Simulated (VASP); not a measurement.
# Mo2Pt (P6/mmm) in VASP: further runs

The runs below take Mo2Pt through single point, relaxation of cell and atoms, with PBE.

Program: VASP 6.6.1. These are calculated values, not measurements. Logs are shortened: lines on timing, memory, paths and dates and some standing lists are left out, and cuts for length are marked.

### Step 1. The cell of the first run

Symmetry: P6/mmm, No. 191, hexagonal system. Conventional cell: a = 4.345 Å, b = 4.345 Å, c = 2.762 Å, α = 90.00°, β = 90.00°, γ = 120.00°. Within 3.3 Å of Mo (site symmetry -6m2) lie 5 Mo at 2.51 to 2.76 Å and 6 Pt at 2.86 Å. Within 3.6 Å of Pt (site symmetry 6/mmm) lie 2 Pt at 2.76 Å and 12 Mo at 2.86 Å.

### Step 2. Single point, PBE

File INCAR:

```
PREC = Accurate ; ENCUT = 520
EDIFF = 1E-7 ; ISMEAR = 0
SIGMA = 0.1 ; LREAL = False
LASPH = True ; NELM = 80
ALGO = Normal ; ISIF = 2
LWAVE = False ; LCHARG = True
GGA = PE ; LELF = True
LVHAR = True ; NBANDS = 26
```

File KPOINTS:

```
Automatic mesh
0
Gamma
  6 6 6
```

File POSCAR:

```
Mo2Pt
1.0
    4.3450008389      0.0000000000      0.0000000000
   -2.1725004194      3.7628811060      0.0000000000
    0.0000000000      0.0000000000      2.7620759750
Mo Pt
2 1
Direct
    0.3333333333      0.6666666667      0.5000000000
    0.6666666667      0.3333333333      0.5000000000
    0.0000000000      0.0000000000      0.0000000000
```

Potentials or basis: VASP PAW PBE potentials, release 64 (Mo_sv, Pt).

On the command line:

```console
$ cat potpaw_PBE.64/Mo_sv/POTCAR potpaw_PBE.64/Pt/POTCAR > POTCAR
$ mpirun -np 1 vasp_std > vasp.out
```

OUTCAR:

```text
PREC = Accurate
   ENCUT = 520
   EDIFF = 1E-7
   ISMEAR = 0
   LREAL = False
   LASPH = True
   NELM = 80
   ISIF = 2
   GGA = PE

 ion  position               nearest neighbor table
   1  0.333  0.667  0.500-   2 2.51   2 2.51   2 2.51   3 2.86   3 2.86   3 2.86   3 2.86   3 2.86
                             3 2.86
   2  0.667  0.333  0.500-   1 2.51   1 2.51   1 2.51   3 2.86   3 2.86   3 2.86   3 2.86   3 2.86
                             3 2.86
   3  0.000  0.000  0.000-   1 2.86   2 2.86   1 2.86   2 2.86   2 2.86   2 2.86   1 2.86   1 2.86
                             2 2.86   2 2.86   1 2.86   1 2.86

  LATTYP: Found a hexagonal cell.
 ALAT       =     4.3450008389
 C/A-ratio  =     0.6356905505

  Lattice vectors:

 A1 = (   4.3450008389,   0.0000000000,   0.0000000000)
 A2 = (  -2.1725004194,   3.7628811060,   0.0000000000)
 A3 = (   0.0000000000,   0.0000000000,   2.7620759750)

Analysis of symmetry for initial positions (statically):
=====================================================================
 Subroutine PRICEL returns:
 Original cell was already a primitive cell.

 Routine SETGRP: Setting up the symmetry group for a
 hexagonal supercell.

 Subroutine GETGRP returns: Found 24 space group operations
 (whereof 24 operations were pure point group operations)
 out of a pool of 24 trial point group operations.

The static configuration has the point symmetry D_6h.

Analysis of symmetry for dynamics (positions and initial velocities):
=====================================================================
 Subroutine PRICEL returns:
 Original cell was already a primitive cell.

 Routine SETGRP: Setting up the symmetry group for a
 hexagonal supercell.

 Subroutine GETGRP returns: Found 24 space group operations
 (whereof 24 operations were pure point group operations)
 out of a pool of 24 trial point group operations.

The dynamic configuration has the point symmetry D_6h.

 Subroutine INISYM returns: Found 24 space group operations
 (whereof 24 operations are pure point group operations),
 and found     1 'primitive' translations

----------------------------------------------------------------------------------------

                                     Primitive cell

  volume of cell :      45.1592

  direct lattice vectors                    reciprocal lattice vectors
     4.345000839  0.000000000  0.000000000     0.230149553  0.132876906  0.000000000
    -2.172500419  3.762881106  0.000000000     0.000000000  0.265753813  0.000000000
     0.000000000  0.000000000  2.762075975     0.000000000  0.000000000  0.362046522

  length of vectors
     4.345000839  4.345000839  2.762075975     0.265753813  0.265753813  0.362046522

  position of ions in fractional coordinates (direct lattice)
     0.333333333  0.666666667  0.500000000
     0.666666667  0.333333333  0.500000000
     0.000000000  0.000000000  0.000000000

  ion indices of the primitive-cell ions
   primitive index   ion index
                 1           1
                 2           2
                 3           3

----------------------------------------------------------------------------------------

 KPOINTS: Automatic mesh

Automatic generation of k-mesh.
 Grid dimensions read from file:
 generate k-points for:    6    6    6

 Generating k-lattice:

  Cartesian coordinates                     Fractional coordinates (reciprocal lattice)
     0.038358259  0.022146151  0.000000000     0.166666667  0.000000000  0.000000000
     0.000000000  0.044292302  0.000000000     0.000000000  0.166666667  0.000000000
     0.000000000  0.000000000  0.060341087     0.000000000  0.000000000  0.166666667

  Length of vectors
     0.044292302  0.044292302  0.060341087

  Shift w.r.t. Gamma in fractional coordinates (k-lattice)
     0.000000000  0.000000000  0.000000000

 Subroutine IBZKPT returns following result:
 ===========================================

 Found     28 irreducible k-points:

 Following reciprocal coordinates:
            Coordinates               Weight
  0.000000  0.000000  0.000000      1.000000
  0.166667  0.000000  0.000000      6.000000
  0.333333  0.000000  0.000000      6.000000
  0.500000  0.000000  0.000000      3.000000
  0.166667  0.166667  0.000000      6.000000
  0.333333  0.166667  0.000000     12.000000
[... 16 lines left out ...]
  0.166667  0.000000  0.500000      6.000000
  0.333333  0.000000  0.500000      6.000000
 [... further k-points ...]
   k-points           NKPTS =     28   k-points in BZ     NKDIM =     28   number of bands    NBANDS=     26
   number of dos      NEDOS =    301   number of ions     NIONS =      3
   total plane-waves  NPLWV =  24576
   dimension x,y,z NGX =    32 NGY =   32 NGZ =   24
   dimension x,y,z NGXF=    64 NGYF=   64 NGZF=   48
   ions per type =               2   1
   NGX,Y,Z   is equivalent  to a cutoff of  12.24, 12.24, 14.45 a.u.
   NGXF,Y,Z  is equivalent  to a cutoff of  24.49, 24.49, 28.89 a.u.
 SYSTEM =  unknown system
   PREC   = accura    normal or accurate (medium, high low for compatibility)
   ISTART =      0    job   : 0-new  1-cont  2-samecut
   ICHARG =      2    charge: 1-file 2-atom 10-const
   ISPIN  =      1    spin polarized calculation?
   LNONCOLLINEAR =      F non collinear calculations
   LSORBIT =      F    spin-orbit coupling
   LASPH  =      T    aspherical Exc in radial PAW
   ENCUT  =  520.0 eV  38.22 Ry    6.18 a.u.   8.08  8.08  5.14*2*pi/ulx,y,z
   NELM   =     80;   NELMIN=  2; NELMDL= -5     # of ELM steps
   EDIFF  = 0.1E-06   stopping-criterion for ELM
   LREAL  =      F    real-space projection
   EDIFFG = 0.1E-05   stopping-criterion for IOM
   NSW    =      0    number of steps for IOM
   IBRION =     -1    ionic relax: 0-MD 1-quasi-New 2-CG
   NFREE  =      0    steps in history (QN), initial steepest desc. (CG)
   ISIF   =      2    stress and relaxation
   ISYM   =      2    0-nonsym 1-usesym 2-fastsym
   POTIM  = 0.5000    time-step for ionic-motion
   TEBEG  =    0.0;   TEEND  =   0.0 temperature during run
   PSTRESS=    0.0 pullay stress
   NELECT =      38.0000    total number of electrons
   NUPDOWN=      -1.0000    fix difference up-down
   EMIN   =  10.00;   EMAX   =-10.00  energy-range for DOS
   EFERMI =   0.00;   METHOD = LEGACY
   ISMEAR =     0;   SIGMA  =   0.10  broadening in eV -4-tet -1-fermi 0-gaus
   EFERMI_NEDOS =   21; number of points for ismear=-14 and -15
   IALGO  =     38    algorithm
   IMIX   =      4    mixing-type and parameters
     AMIX     =   0.40;   BMIX     =  1.00
     AMIX_MAG =   1.60;   BMIX_MAG =  1.00
  volume/ion in A,a.u.               =      15.05       101.58
  Fermi-wavevector in a.u.,A,eV,Ry     =   1.545565  2.920695 32.501219  2.388772
  Thomas-Fermi vector in A             =   2.650926
   LORBIT       =      0    0 simple, 1 ext, 2 COOP (PROOUT), +10 PAW based schemes
   GGA     = PE    functional components
   LHFCALC =     F    Hartree Fock is set to
   AEXX    =    0.0000 exact exchange contribution
   IVDW    =     0    specifies the selected vdW correction
   LEPSILON=     F    determine dielectric tensor
   LRPA    =     F    only Hartree local field effects (RPA)
 non-spin polarized calculation
 Gauss-broadening in eV      SIGMA  =   0.10
  energy-cutoff  :      520.00
  volume of cell :       45.16
 maximum number of plane-waves:      1242
   NGX = 17   NGY = 17   NGZ = 11

 number of electron      37.9999995 magnetization

 Free energy of the ion-electron system (eV)
  ---------------------------------------------------
  ext. energy  EPLUGINS =         0.00000000
  ---------------------------------------------------
  free energy    TOTEN  =       -27.63052489 eV

  energy without entropy =      -27.61232273  energy(sigma->0) =      -27.62142381

 E-fermi :  12.5772     XC(G=0): -13.5353

 val. band max:       12.5485255601   @ k =   0.0000   0.0000   0.3333
 cond. band min:      12.5855147855   @ k =   0.0000   0.0000   0.5000
 fundamental gap:      0.0369892253
 Fermi energy:        12.5771830979

 k-point     1 :       0.0000    0.0000    0.0000
  band No.  band energies     occupation
      1     -48.2827      2.00000
      2     -47.8554      2.00000
      3     -22.8647      2.00000
      4     -22.8647      2.00000
      5     -21.9453      2.00000
      6     -21.6387      2.00000
[... 18 lines left out ...]
     25      19.9951      0.00000
     26      22.1087      0.00000

 k-point     2 :       0.1667    0.0000    0.0000
  band No.  band energies     occupation
      1     -48.2580      2.00000
      2     -47.8814      2.00000
      3     -22.8934      2.00000
      4     -22.8035      2.00000
      5     -21.9279      2.00000
      6     -21.6576      2.00000
[... 18 lines left out ...]
     25      19.5142      0.00000
     26      19.8648      0.00000

 k-point     3 :       0.3333    0.0000    0.0000
  band No.  band energies     occupation
      1     -48.1940      2.00000
      2     -47.9479      2.00000
      3     -22.9467      2.00000
      4     -22.6624      2.00000
      5     -21.8825      2.00000
      6     -21.8046      2.00000
[... 18 lines left out ...]
     25      17.2166      0.00000
     26      17.5911      0.00000

 k-point     4 :       0.5000    0.0000    0.0000
  band No.  band energies     occupation
      1     -48.1424      2.00000
      2     -48.0008      2.00000
      3     -22.9717      2.00000
      4     -22.5746      2.00000
      5     -21.8946      2.00000
      6     -21.8458      2.00000
[... 18 lines left out ...]
     25      16.1181      0.00000
     26      16.2237      0.00000

 k-point     5 :       0.1667    0.1667    0.0000
  band No.  band energies     occupation
      1     -48.2129      2.00000
      2     -47.9284      2.00000
      3     -22.9480      2.00000
      4     -22.6799      2.00000
      5     -21.8958      2.00000
      6     -21.7840      2.00000
[... 18 lines left out ...]
     25      17.6069      0.00000
     26      18.2679      0.00000

 k-point     6 :       0.3333    0.1667    0.0000
  band No.  band energies     occupation
      1     -48.1425      2.00000
      2     -48.0007      2.00000
      3     -23.0043      2.00000
      4     -22.5000      2.00000
      5     -21.9649      2.00000
      6     -21.8456      2.00000
[... 427 lines left out ...]
 k-point    21 :       0.3333    0.3333    0.3333
  band No.  band energies     occupation
      1     -47.9976      2.00000
      2     -47.9976      2.00000
      3     -22.9422      2.00000
      4     -22.4433      2.00000
      5     -22.4433      2.00000
      6     -22.1581      2.00000
[... 18 lines left out ...]
     25      17.5051      0.00000
     26      17.5051      0.00000

 k-point    22 :       0.0000    0.0000    0.5000
  band No.  band energies     occupation
      1     -48.1780      2.00000
      2     -47.7600      2.00000
      3     -22.8604      2.00000
      4     -22.7437      2.00000
      5     -22.7437      2.00000
      6     -22.4383      2.00000
[... 18 lines left out ...]
     25      17.8939      0.00000
     26      22.6279      0.00000

 k-point    23 :       0.1667    0.0000    0.5000
  band No.  band energies     occupation
      1     -48.1541      2.00000
      2     -47.7854      2.00000
      3     -22.8345      2.00000
      4     -22.7743      2.00000
      5     -22.6866      2.00000
      6     -22.4639      2.00000
[... 18 lines left out ...]
     25      18.3168      0.00000
     26      21.3054      0.00000

 k-point    24 :       0.3333    0.0000    0.5000
  band No.  band energies     occupation
      1     -48.0921      2.00000
      2     -47.8506      2.00000
      3     -22.8310      2.00000
      4     -22.7683      2.00000
      5     -22.5464      2.00000
      6     -22.5294      2.00000
[... 18 lines left out ...]
     25      18.6743      0.00000
     26      19.4270      0.00000

 [... further k-points ...]

------------------------ aborting loop because EDIFF is reached ----------------------------------------

  FORCE on cell =-STRESS in cart. coord.  units (eV):
  Direction    XX          YY          ZZ          XY          YZ          ZX
  --------------------------------------------------------------------------------------
  -------------------------------------------------------------------------------------
  Total        6.0287605      6.0287605     -0.1440572      0.0000000     -0.0000000      0.0000000
  in kB      213.8910610    213.8910610     -5.1109256      0.0000000     -0.0000000      0.0000000
  external PRESSURE =     140.8903988 kB  Pullay stress =       0.0000000 kB

 VOLUME and BASIS-vectors are now :
 -----------------------------------------------------------------------------
  energy-cutoff  :      520.00
  volume of cell :       45.16
      direct lattice vectors                 reciprocal lattice vectors
     4.345000839  0.000000000  0.000000000     0.230149553  0.132876906  0.000000000
    -2.172500419  3.762881106  0.000000000     0.000000000  0.265753813  0.000000000
     0.000000000  0.000000000  2.762075975     0.000000000  0.000000000  0.362046522

 POSITION                                       TOTAL-FORCE (eV/Angst)
 -----------------------------------------------------------------------------------
     -0.00000      2.50859      1.38104         0.000000     -0.000000     -0.000000
      2.17250      1.25429      1.38104        -0.000000      0.000000      0.000000
      0.00000      0.00000      0.00000         0.000000      0.000000      0.000000
 -----------------------------------------------------------------------------------
    total drift:                               -0.000000      0.000000      0.000000

  FREE ENERGIE OF THE ION-ELECTRON SYSTEM (eV)
  ---------------------------------------------------
  free  energy   TOTEN  =       -27.6305248917 eV

  energy  without entropy=      -27.6123227301  energy(sigma->0) =      -27.62142381
```

Wall time 11 s (1 thread of Intel Xeon 6975P-C (Granite Rapids), shared host); peak memory 0.18 GiB.

What came out:

```
Free energy            : -27.6305 eV
Pressure               : 14.1 GPa
Band gap on the k mesh : zero (bands 19 and 20 overlap by 1.45 eV)
```

Caveat: the k points lie up to 0.38 Å⁻¹ apart, too coarse for converged energies and pressures of a metal; spin-orbit coupling is left out, which moves the levels of the heavy elements.

### Step 3. Single point, PBE

This run uses another cell than the first one, of 15.75 Å³/atom.

File INCAR:

```
SYSTEM = Mo2Pt
  ALGO = Normal
  EDIFF = 1E-6
  ENCUT = 520
  GGA = PE
  ISIF = 2
  ISMEAR = 0
  LASPH = .TRUE.
  LCHARG = .TRUE.
  LELF = .TRUE.
  LREAL = .FALSE.
  LVHAR = .TRUE.
  LWAVE = .FALSE.
  NBANDS = 26
  NELM = 80
  PREC = Accurate
  SIGMA = 0.1
```

File KPOINTS:

```
k-points
0
G
  6 6 6
  0 0 0
```

File POSCAR:

```
Mo2Pt
1.0
    4.5038661204      0.0000000000      0.0000000000
   -2.2519330602      3.9004624755      0.0000000000
    0.0000000000      0.0000000000      2.6888953782
Mo Pt
2 1
Direct
    0.3333333333      0.6666666667      0.5000000000
    0.6666666667      0.3333333333      0.5000000000
    0.0000000000      0.0000000000      0.0000000000
```

Potentials or basis: VASP PAW PBE potentials, release 64 (Mo_sv, Pt).

On the command line:

```console
$ cat potpaw_PBE.64/Mo_sv/POTCAR potpaw_PBE.64/Pt/POTCAR > POTCAR
$ mpirun -np 1 vasp_std > vasp.out
```

Run time: 12 s. Hardware: 1 thread of Intel Xeon 6975P-C (Granite Rapids), shared host; peak memory 0.18 GiB.

It converged, with:

```
Free energy            : -27.8560 eV
Pressure               : 0.3 GPa
Band gap on the k mesh : zero (bands 19 and 20 overlap by 1.53 eV)
```

Levels at points of the mesh, in eV from the Fermi level:
```
           k point  band 17  band 18  band 19  band 20  band 21  band 22
(0.00, 0.00, 0.00)    -2.08    -2.08    -0.72    -0.72     1.02     1.02
(0.50, 0.00, 0.00)    -2.25    -1.98     0.00     0.99     1.24     1.52
(0.00, 0.00, 0.50)    -0.07    -0.07     0.07     0.07     2.14     2.23
(0.50, 0.00, 0.50)    -0.79     0.29     0.30     0.43     1.60     2.45
```

Caveat: the k points lie up to 0.39 Å⁻¹ apart, too coarse for converged energies and pressures of a metal; spin-orbit coupling is left out, which moves the levels of the heavy elements.

### Step 4. Relaxation of cell and atoms, PBE

File INCAR:

```
PREC = Accurate
ENCUT = 600
EDIFF = 1E-7
ISMEAR = 0
SIGMA = 0.1
LREAL = False
LASPH = True
NELM = 60
ALGO = Fast
ISIF = 3
LWAVE = False
LCHARG = False
GGA = PE
IBRION = 2
NSW = 90
EDIFFG = -0.04
```

File KPOINTS:

```
regular mesh
0
Gamma
  6 6 6
```

File POSCAR:

```
Mo2Pt
1.0
    4.3450008389      0.0000000000      0.0000000000
   -2.1725004194      3.7628811060      0.0000000000
    0.0000000000      0.0000000000      2.7620759750
Mo Pt
2 1
Direct
    0.3333333333      0.6666666667      0.5000000000
    0.6666666667      0.3333333333      0.5000000000
    0.0000000000      0.0000000000      0.0000000000
```

On the command line:

```console
$ cat potpaw_PBE.64/Mo_sv/POTCAR potpaw_PBE.64/Pt/POTCAR > POTCAR
$ mpirun -np 1 vasp_std > vasp.out
```

Wall time 1.8 min (1 thread of Intel Xeon 6975P-C (Granite Rapids), shared host); peak memory 0.2 GiB.

It converged, with:

```
Free energy                           : -27.8542 eV
Relaxed volume                        : 15.76 Å³/atom
Relaxed cell                          : a = 4.506 Å, b = 4.506 Å, c = 2.689 Å, α = 90.00°, β = 90.00°, γ = 120.00°
Space group after relaxing (to 0.1 Å) : P6/mmm (No. 191)
Energy gained by relaxing             : 74.5 meV/atom
Ionic steps                           : 9
Pressure after relaxing               : 0.0 GPa
Band gap on the k mesh                : zero (bands 19 and 20 overlap by 1.53 eV)
```

Stress tensor (GPa, compression positive):
```
0.00 0.00 0.00
0.00 0.00 0.00
0.00 0.00 0.12
```

The path:
```csv
step,energy change (eV),largest force (eV/Å),pressure (GPa),volume (Å³)
1,0.0000,0.0000,14.04,45.16
2,0.4179,0.0000,-24.55,54.18
3,-0.1843,0.0000,-4.17,48.20
4,-0.1848,0.0000,-3.43,48.05
5,-0.2039,0.0000,1.85,46.94
6,-0.2234,0.0000,-0.56,47.39
7,-0.2234,0.0000,-0.50,47.38
8,-0.2231,0.0000,0.89,47.12
9,-0.2236,0.0000,0.04,47.28
```

Final structure:
```
Mo Pt
1.0
     4.50560    0.00000    0.00000
    -2.25280    3.90197    0.00000
     0.00000    0.00000    2.68909
Mo Pt
2 1
Direct
  0.33333 0.66667 0.50000
  0.66667 0.33333 0.50000
  0.00000 0.00000 0.00000
```

Levels at points of the mesh, in eV from the Fermi level:
```
           k point  band 17  band 18  band 19  band 20  band 21  band 22
(0.00, 0.00, 0.00)    -2.07    -2.07    -0.72    -0.72     1.02     1.02
(0.50, 0.00, 0.00)    -2.25    -1.97     0.00     0.99     1.24     1.52
(0.00, 0.00, 0.50)    -0.07    -0.07     0.07     0.07     2.14     2.23
(0.50, 0.00, 0.50)    -0.79     0.29     0.30     0.43     1.60     2.45
```

Caveat: the k points lie up to 0.39 Å⁻¹ apart in the final cell, too coarse for converged energies and pressures of a metal; spin-orbit coupling is left out, which moves the levels of the heavy elements.

[end of part 1 of 3]

The gap in the log of VASP goes by the Fermi energy; the results here count the filled bands.